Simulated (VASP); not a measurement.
# ZnRe (P-6m2) in VASP: a series of runs

The runs below take ZnRe through single point, with PBEsol.

Program: VASP 6.6.1. These are calculated values, not measurements. Logs are shortened: lines on timing, memory, paths and dates and some standing lists are left out, and cuts for length are marked.

## (1) The cell of the first run

It takes space group P-6m2 (No. 187, hexagonal). The conventional cell has a = 2.748 Å, b = 2.748 Å, c = 4.494 Å, α = 90.00°, β = 90.00°, γ = 120.00°. Zn (site symmetry -6m2) has 6 Zn at 2.75 Å and 6 Re at 2.75 Å within 3.6 Å. Re (site symmetry -6m2) has 6 Re at 2.75 Å and 6 Zn at 2.75 Å within 3.6 Å.

## (2) Single point, PBEsol, collinear spin

Input file INCAR:

```
PREC = Accurate
ENCUT = 560
EDIFF = 1E-6
ISMEAR = -1
SIGMA = 0.08
LREAL = False
LASPH = True
NELM = 200
ALGO = Normal
ISIF = 2
LWAVE = False
LCHARG = True
ISPIN = 2
MAGMOM = 0 0.05
LORBIT = 11
NUPDOWN = 0.05
LMAXMIX = 4
GGA = PS
LELF = True
LVHAR = True
NBANDS = 24
GGA_COMPAT = False
```

Input file KPOINTS:

```
regular mesh
0
Gamma
  16 16 9
```

Input file POSCAR:

```
ZnRe
1.0
    2.7482183437      0.0000000000      0.0000000000
   -1.3741091718      2.3800269008      0.0000000000
    0.0000000000      0.0000000000      4.4940660000
Zn Re
1 1
Direct
    0.0000000000      0.0000000000      0.0000000000
    0.3333333333      0.6666666667      0.5000000000
```

Potentials or basis: VASP PAW PBE potentials, release 64 (Zn, Re_sv_GW).

Started as:

```console
$ cat potpaw_PBE.64/Zn/POTCAR potpaw_PBE.64/Re_sv_GW/POTCAR > POTCAR
$ mpirun -np 1 vasp_std > vasp.out
```

OUTCAR:

```text
PREC = Accurate
   ENCUT = 560
   EDIFF = 1E-6
   ISMEAR = -1
   LREAL = False
   LASPH = True
   NELM = 200
   ISIF = 2
   ISPIN = 2
   LORBIT = 11
   NUPDOWN = 0.05
   GGA = PS

 ion  position               nearest neighbor table
   1  0.000  0.000  0.000-   2 2.75   2 2.75   2 2.75   2 2.75   2 2.75   2 2.75
   2  0.333  0.667  0.500-   1 2.75   1 2.75   1 2.75   1 2.75   1 2.75   1 2.75

  LATTYP: Found a hexagonal cell.
 ALAT       =     2.7482183437
 C/A-ratio  =     1.6352652657

  Lattice vectors:

 A1 = (   2.7482183437,   0.0000000000,   0.0000000000)
 A2 = (  -1.3741091718,   2.3800269008,   0.0000000000)
 A3 = (   0.0000000000,   0.0000000000,   4.4940660000)

Analysis of symmetry for initial positions (statically):
=====================================================================
 Subroutine PRICEL returns:
 Original cell was already a primitive cell.

 Routine SETGRP: Setting up the symmetry group for a
 hexagonal supercell.

 Subroutine GETGRP returns: Found 12 space group operations
 (whereof 12 operations were pure point group operations)
 out of a pool of 24 trial point group operations.

The static configuration has the point symmetry D_3h.

Analysis of symmetry for dynamics (positions and initial velocities):
=====================================================================
 Subroutine PRICEL returns:
 Original cell was already a primitive cell.

 Routine SETGRP: Setting up the symmetry group for a
 hexagonal supercell.

 Subroutine GETGRP returns: Found 12 space group operations
 (whereof 12 operations were pure point group operations)
 out of a pool of 24 trial point group operations.

The dynamic configuration has the point symmetry D_3h.

Analysis of structural, dynamic, and magnetic symmetry:
=====================================================================
 Subroutine PRICEL returns:
 Original cell was already a primitive cell.

 Routine SETGRP: Setting up the symmetry group for a
 hexagonal supercell.

 Subroutine GETGRP returns: Found 12 space group operations
 (whereof 12 operations were pure point group operations)
 out of a pool of 24 trial point group operations.

The overall configuration has the point symmetry D_3h.

 Subroutine INISYM returns: Found 12 space group operations
 (whereof 12 operations are pure point group operations),
 and found     1 'primitive' translations

----------------------------------------------------------------------------------------

                                     Primitive cell

  volume of cell :      29.3949

  direct lattice vectors                    reciprocal lattice vectors
     2.748218344  0.000000000  0.000000000     0.363872107  0.210081659  0.000000000
    -1.374109172  2.380026901  0.000000000     0.000000000  0.420163318  0.000000000
     0.000000000  0.000000000  4.494066000     0.000000000  0.000000000  0.222515646

  length of vectors
     2.748218344  2.748218344  4.494066000     0.420163318  0.420163318  0.222515646

  position of ions in fractional coordinates (direct lattice)
     0.000000000  0.000000000  0.000000000
     0.333333333  0.666666667  0.500000000

  ion indices of the primitive-cell ions
   primitive index   ion index
                 1           1
                 2           2

----------------------------------------------------------------------------------------

 KPOINTS: regular mesh

Automatic generation of k-mesh.
 Grid dimensions read from file:
 generate k-points for:   16   16    9

 Generating k-lattice:

  Cartesian coordinates                     Fractional coordinates (reciprocal lattice)
     0.022742007  0.013130104  0.000000000     0.062500000  0.000000000  0.000000000
     0.000000000  0.026260207  0.000000000     0.000000000  0.062500000  0.000000000
     0.000000000  0.000000000  0.024723961     0.000000000  0.000000000  0.111111111

  Length of vectors
     0.026260207  0.026260207  0.024723961

  Shift w.r.t. Gamma in fractional coordinates (k-lattice)
     0.000000000  0.000000000  0.000000000

 Subroutine IBZKPT returns following result:
 ===========================================

 Found    150 irreducible k-points:

 Following reciprocal coordinates:
            Coordinates               Weight
  0.000000  0.000000  0.000000      1.000000
  0.062500  0.000000  0.000000      6.000000
  0.125000  0.000000  0.000000      6.000000
  0.187500  0.000000  0.000000      6.000000
  0.250000  0.000000  0.000000      6.000000
  0.312500  0.000000  0.000000      6.000000
[... 16 lines left out ...]
  0.187500  0.187500  0.000000      6.000000
  0.250000  0.187500  0.000000     12.000000
 [... further k-points ...]
   k-points           NKPTS =    150   k-points in BZ     NKDIM =    150   number of bands    NBANDS=     24
   number of dos      NEDOS =    301   number of ions     NIONS =      2
   total plane-waves  NPLWV =  20736
   dimension x,y,z NGX =    24 NGY =   24 NGZ =   36
   dimension x,y,z NGXF=    48 NGYF=   48 NGZF=   72
   ions per type =               1   1
   NGX,Y,Z   is equivalent  to a cutoff of  14.52, 14.52, 13.32 a.u.
   NGXF,Y,Z  is equivalent  to a cutoff of  29.04, 29.04, 26.63 a.u.
 SYSTEM =  unknown system
   PREC   = accura    normal or accurate (medium, high low for compatibility)
   ISTART =      0    job   : 0-new  1-cont  2-samecut
   ICHARG =      2    charge: 1-file 2-atom 10-const
   ISPIN  =      2    spin polarized calculation?
   LNONCOLLINEAR =      F non collinear calculations
   LSORBIT =      F    spin-orbit coupling
   LASPH  =      T    aspherical Exc in radial PAW
   ENCUT  =  560.0 eV  41.16 Ry    6.42 a.u.   5.30  5.30  8.67*2*pi/ulx,y,z
   NELM   =    200;   NELMIN=  2; NELMDL= -5     # of ELM steps
   EDIFF  = 0.1E-05   stopping-criterion for ELM
   LREAL  =      F    real-space projection
   EDIFFG = 0.1E-04   stopping-criterion for IOM
   NSW    =      0    number of steps for IOM
   IBRION =     -1    ionic relax: 0-MD 1-quasi-New 2-CG
   NFREE  =      0    steps in history (QN), initial steepest desc. (CG)
   ISIF   =      2    stress and relaxation
   ISYM   =      2    0-nonsym 1-usesym 2-fastsym
   POTIM  = 0.5000    time-step for ionic-motion
   TEBEG  =    0.0;   TEEND  =   0.0 temperature during run
   PSTRESS=    0.0 pullay stress
   NELECT =      27.0000    total number of electrons
   NUPDOWN=       0.0500    fix difference up-down
   EMIN   =  10.00;   EMAX   =-10.00  energy-range for DOS
   EFERMI =   0.00;   METHOD = LEGACY
   ISMEAR =    -1;   SIGMA  =   0.08  broadening in eV -4-tet -1-fermi 0-gaus
   EFERMI_NEDOS =   21; number of points for ismear=-14 and -15
   IALGO  =     38    algorithm
   IMIX   =      4    mixing-type and parameters
     AMIX     =   0.40;   BMIX     =  1.00
     AMIX_MAG =   1.60;   BMIX_MAG =  1.00
  volume/ion in A,a.u.               =      14.70        99.18
  Fermi-wavevector in a.u.,A,eV,Ry     =   1.591373  3.007258 34.456306  2.532467
  Thomas-Fermi vector in A             =   2.689923
   LORBIT       =     11    0 simple, 1 ext, 2 COOP (PROOUT), +10 PAW based schemes
   GGA     = PS    functional components
   LHFCALC =     F    Hartree Fock is set to
   AEXX    =    0.0000 exact exchange contribution
   IVDW    =     0    specifies the selected vdW correction
   LEPSILON=     F    determine dielectric tensor
   LRPA    =     F    only Hartree local field effects (RPA)
 spin polarized calculation
  energy-cutoff  :      560.00
  volume of cell :       29.39
 maximum number of plane-waves:       900
 NGX is ok and might be reduce to    24

 number of electron      27.0000016 magnetization       0.0500000

 Free energy of the ion-electron system (eV)
  ---------------------------------------------------
  ext. energy  EPLUGINS =         0.00000000
  ---------------------------------------------------
  free energy    TOTEN  =       -16.11462109 eV

  energy without entropy =      -16.08866996  energy(sigma->0) =      -16.10164553

 E-fermi :   7.8830     XC(G=0): -13.1789

 val. band max:        7.9308612799   @ k =   0.1875   0.0000   0.0000
 cond. band min:       7.8850684821   @ k =   0.1875   0.1875   0.3333
 fundamental gap:     -0.0457927978
 Fermi energy:         7.9377962169

 spin component 1

 k-point     1 :       0.0000    0.0000    0.0000
  band No.  band energies     occupation
      1     -72.2570      1.00000
      2     -34.1628      1.00000
      3     -33.4915      1.00000
      4     -33.4915      1.00000
      5      -2.3491      1.00000
      6       0.0479      1.00000
[... 16 lines left out ...]
     23      27.6853      0.00000
     24      27.6853      0.00000

 k-point     2 :       0.0625    0.0000    0.0000
  band No.  band energies     occupation
      1     -72.2541      1.00000
      2     -34.1576      1.00000
      3     -33.5287      1.00000
      4     -33.5001      1.00000
      5      -2.2200      1.00000
      6       0.0922      1.00000
[... 16 lines left out ...]
     23      27.6862      0.00000
     24      28.6397      0.00000

 k-point     3 :       0.1250    0.0000    0.0000
  band No.  band energies     occupation
      1     -72.2457      1.00000
      2     -34.1427      1.00000
      3     -33.6327      1.00000
      4     -33.5245      1.00000
      5      -1.8449      1.00000
      6       0.2025      1.00000
[... 16 lines left out ...]
     23      26.5767      0.00000
     24      29.7049      0.00000
[... 514 lines left out ...]
 k-point    23 :       0.1875    0.1875    0.0000
  band No.  band energies     occupation
      1     -72.2003      1.00000
      2     -34.1108      1.00000
      3     -34.0633      1.00000
      4     -33.7249      1.00000
      5       0.2501      1.00000
      6       0.5105      1.00000
[... 16 lines left out ...]
     23      27.7783      0.00000
     24      29.3831      0.00000

 k-point    24 :       0.2500    0.1875    0.0000
  band No.  band energies     occupation
      1     -72.1887      1.00000
      2     -34.2063      1.00000
      3     -34.0429      1.00000
      4     -33.7982      1.00000
      5       0.3297      1.00000
      6       0.4796      1.00000
[... 16 lines left out ...]
     23      26.8369      0.00000
     24      29.5323      0.00000

 [... further k-points ...]

 spin component 2

 k-point     1 :       0.0000    0.0000    0.0000
  band No.  band energies     occupation
      1     -72.2378      1.00000
      2     -34.1348      1.00000
      3     -33.4682      1.00000
      4     -33.4682      1.00000
      5      -2.3377      1.00000
      6       0.0517      1.00000
[... 16 lines left out ...]
     23      27.6941      0.00000
     24      27.6941      0.00000

 k-point     2 :       0.0625    0.0000    0.0000
  band No.  band energies     occupation
      1     -72.2349      1.00000
      2     -34.1296      1.00000
      3     -33.5053      1.00000
      4     -33.4767      1.00000
      5      -2.2087      1.00000
      6       0.0958      1.00000
[... 16 lines left out ...]
     23      27.7022      0.00000
     24      28.6486      0.00000

 k-point     3 :       0.1250    0.0000    0.0000
  band No.  band energies     occupation
      1     -72.2266      1.00000
      2     -34.1148      1.00000
      3     -33.6093      1.00000
      4     -33.5011      1.00000
      5      -1.8337      1.00000
      6       0.2057      1.00000
[... 16 lines left out ...]
     23      26.5827      0.00000
     24      29.7244      0.00000
[... 514 lines left out ...]
 k-point    23 :       0.1875    0.1875    0.0000
  band No.  band energies     occupation
      1     -72.1812      1.00000
      2     -34.0873      1.00000
      3     -34.0354      1.00000
      4     -33.7015      1.00000
      5       0.2568      1.00000
      6       0.5134      1.00000
[... 16 lines left out ...]
     23      27.7930      0.00000
     24      29.3148      0.00000

 k-point    24 :       0.2500    0.1875    0.0000
  band No.  band energies     occupation
      1     -72.1696      1.00000
      2     -34.1828      1.00000
      3     -34.0149      1.00000
      4     -33.7747      1.00000
      5       0.3324      1.00000
      6       0.4832      1.00000
[... 16 lines left out ...]
     23      26.8537      0.00000
     24      29.5399      0.00000

 [... further k-points ...]

------------------------ aborting loop because EDIFF is reached ----------------------------------------

  FORCE on cell =-STRESS in cart. coord.  units (eV):
  Direction    XX          YY          ZZ          XY          YZ          ZX
  --------------------------------------------------------------------------------------
  -------------------------------------------------------------------------------------
  Total       -1.7997201     -1.7997201     -1.7256218     -0.0000000     -0.0000000      0.0000000
  in kB      -98.0941283    -98.0941283    -94.0553840     -0.0000000     -0.0000000      0.0000000
  external PRESSURE =     -96.7478802 kB  Pullay stress =       0.0000000 kB

 VOLUME and BASIS-vectors are now :
 -----------------------------------------------------------------------------
  energy-cutoff  :      560.00
  volume of cell :       29.39
      direct lattice vectors                 reciprocal lattice vectors
     2.748218344  0.000000000  0.000000000     0.363872107  0.210081659  0.000000000
    -1.374109172  2.380026901  0.000000000     0.000000000  0.420163318  0.000000000
     0.000000000  0.000000000  4.494066000     0.000000000  0.000000000  0.222515646

 POSITION                                       TOTAL-FORCE (eV/Angst)
 -----------------------------------------------------------------------------------
      0.00000      0.00000      0.00000         0.000000     -0.000000      0.000000
     -0.00000      1.58668      2.24703        -0.000000      0.000000      0.000000
 -----------------------------------------------------------------------------------
    total drift:                                0.000001     -0.000000     -0.000000

  FREE ENERGIE OF THE ION-ELECTRON SYSTEM (eV)
  ---------------------------------------------------
  free  energy   TOTEN  =       -16.1146210909 eV

  energy  without entropy=      -16.0886699636  energy(sigma->0) =      -16.10164553

 total charge

# of ion       s       p       d       f       tot
--------------------------------------------------
    1        0.601   0.549   9.743   0.000  10.893
    2        8.877   6.048   4.031   0.039  18.995
--------------------------------------------------
tot          9.478   6.597  13.774   0.039  29.888

 magnetization (x)

# of ion       s       p       d       f       tot
--------------------------------------------------
    1       -0.000   0.001   0.002   0.000   0.002
    2        0.034   0.000   0.037   0.000   0.072
--------------------------------------------------
tot          0.034   0.001   0.039   0.000   0.074
```

Run time: 4.5 min. Hardware: 1 thread of Intel Xeon Platinum 8259CL at 2.50GHz (Skylake/Cascade Lake), shared host; peak memory 0.32 GiB.

What came out:

```
Free energy  : -16.1146 eV
Pressure     : -9.7 GPa
Net moment   : 0.05 μB per cell
Site moments : Zn +0.00; Re +0.07 μB
```

Caveat: the cell stands under tension; the PAW data sets were made with another functional, which shifts forces and pressure a little; spin-orbit coupling is left out, which moves the levels of the heavy elements; the total moment is fixed, so each spin has its own Fermi level and the state may be an excited one.

(Continued in part 2 of 2.)
